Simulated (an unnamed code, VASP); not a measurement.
# Two plane-wave programs on AlC

```
CELL_PARAMETERS angstrom
0.00000 2.13489 2.13489
2.13489 0.00000 2.13489
2.13489 2.13489 0.00000
ATOMIC_POSITIONS crystal
Al 0.50000 0.50000 0.50000
C 0.00000 0.00000 0.00000
```

Change from the starting cell: the structure that the rattled CuAu (L1_0) type (P4/mmm, No. 123) fell into.

Alike in both runs: functional PBE; k mesh 22 × 22 × 22; occupations gaussian, width 0.1 eV; no spin polarisation.

The unnamed code relaxed the structure, and its values are those at the end. VASP's run is a single point on that final structure, the one shown.

```csv
,VASP,unnamed code
version,VASP 6.6.1,unnamed code
potentials or method,"VASP PAW PBE potentials, release 64 (Al, C)","scalar-relativistic, plane waves, PAW"
plane-wave cutoff (eV),520,420
valence electrons in the cell,7,7
```

|  | VASP | unnamed code | unnamed code less VASP |
| --- | --- | --- | --- |
| gap on the k mesh at the Fermi level (eV) | none | none | - |
| pressure (GPa) | -0.1 | 0.0 | +0.09 |

A gap of «none» marks a metal or a gap that the smearing closes. The functional is the same, so the differences come from potentials, cutoffs and numerics.

Run times:

- unnamed code: 23 s of wall time on 1 thread of an Intel Xeon at 2.5 GHz (Skylake/Cascade Lake), started by `dft run input.yaml --threads 1 --pin off --max-ram 2560MiB --backend cpu --events-out ev --progress --plain --runs-dir out`.

Each run was timed once on a shared host, so it is rough. The unnamed code's time covers its whole relaxation, of 2 steps. The unnamed code was a development build. These times show the scale of the cost.
